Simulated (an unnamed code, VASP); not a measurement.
# One calculation of Al4Si, two programs

```
Si Al
1.0
     2.85749    0.00000    0.00000
     0.00000    4.04109    0.00000
     0.00000    0.00000   21.71500
Si Al
1 4
Direct
  0.00000 0.00000 0.37335
  0.50000 0.50000 0.43444
  0.00000 0.00000 0.50000
  0.50000 0.50000 0.56556
  0.00000 0.00000 0.62665
```

Alike in both runs: task single point; functional PBE; k mesh 13 × 9 × 1; occupations fermi-dirac, width 0.08 eV; no spin polarisation.

|  | VASP | unnamed code |
| --- | --- | --- |
| version | VASP 6.6.1 | unnamed code |
| potentials or method | VASP PAW PBE potentials, release 64 (Si, Al), cutoff 520 eV | all-electron LAPW, scalar-relativistic |

|  | VASP | unnamed code | unnamed code less VASP |
| --- | --- | --- | --- |
| rms of the force components (eV/Å) | 0.246 | 0.245 | -0.0009 |

Atom by atom the forces differ by 0.001 eV/Å (rms over components). The unnamed code ran all-electron here, and VASP with PAW potentials.

Cost of the runs:

- unnamed code: 50 s of wall time on 2 threads of an Arm Neoverse N1, started by `dft run input.yaml --threads 2 --pin off --max-ram 4096MiB --backend cpu --events-out ev --progress --plain --runs-dir out`.

Each run was timed once on a host shared with other jobs, which can slow it. A run may also have computed things that aren't shown. The unnamed code was a development build. These times show the scale of the cost.
